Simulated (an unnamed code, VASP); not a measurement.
## Two plane-wave programs on Au

```
Au
1.0
     2.87942    0.00000    0.00000
    -1.43971    2.49365    0.00000
     0.00000    0.00000    4.91012
Au
2
Direct
  0.33333 0.66667 0.25000
  0.66667 0.33333 0.75000
```

Alike in both runs: functional r2SCAN; k mesh 12 × 12 × 6; occupations gaussian, width 0.1 eV; no spin polarisation.

The unnamed code relaxed the structure, and its values are those at the end. VASP's run is a single point on that final structure, the one shown.

|  | VASP | unnamed code |
| --- | --- | --- |
| version | VASP 6.6.1 | unnamed code |
| potentials or method | VASP PAW PBE potentials, release 64 (Au) | scalar-relativistic, plane waves, PAW |
| plane-wave cutoff (eV) | 520 | 500 |
| valence electrons in the cell | 22 | 38 |

VASP gave:

- gap on the k mesh at the Fermi level (eV): none
- pressure (GPa): 0.3

Task: What did the unnamed code give for the same quantities?

Result: gap on the k mesh at the Fermi level (eV): none; pressure (GPa): 0.0.

VASP's potentials were made for PBE, not for r2SCAN. A gap of «none» marks a metal or a gap that the smearing closes. VASP's potentials hold 22 valence electrons a cell and the unnamed code's 38, so a difference there can come from the potentials and not from the codes.

Neither program's run includes spin-orbit coupling.

How long it took:

|  | unnamed code | VASP |
| --- | --- | --- |
| wall time | 46 s | not given |
| run on | 1 thread | 1 core |
| processor | AMD EPYC 7R43 (Zen 3) | Intel Xeon 6975P-C (Granite Rapids) |
| launch command | `dft run input.yaml --threads 1 --pin off --max-ram 2560MiB --backend cpu --events-out ev --progress --plain --runs-dir out` | `mpirun -np 1 vasp_std > vasp.out` |

Each time is that of a single run on a host shared with other jobs, which can slow it. The unnamed code's time covers its whole relaxation, of 10 steps. The unnamed code was a development build. These times show the scale of the cost.
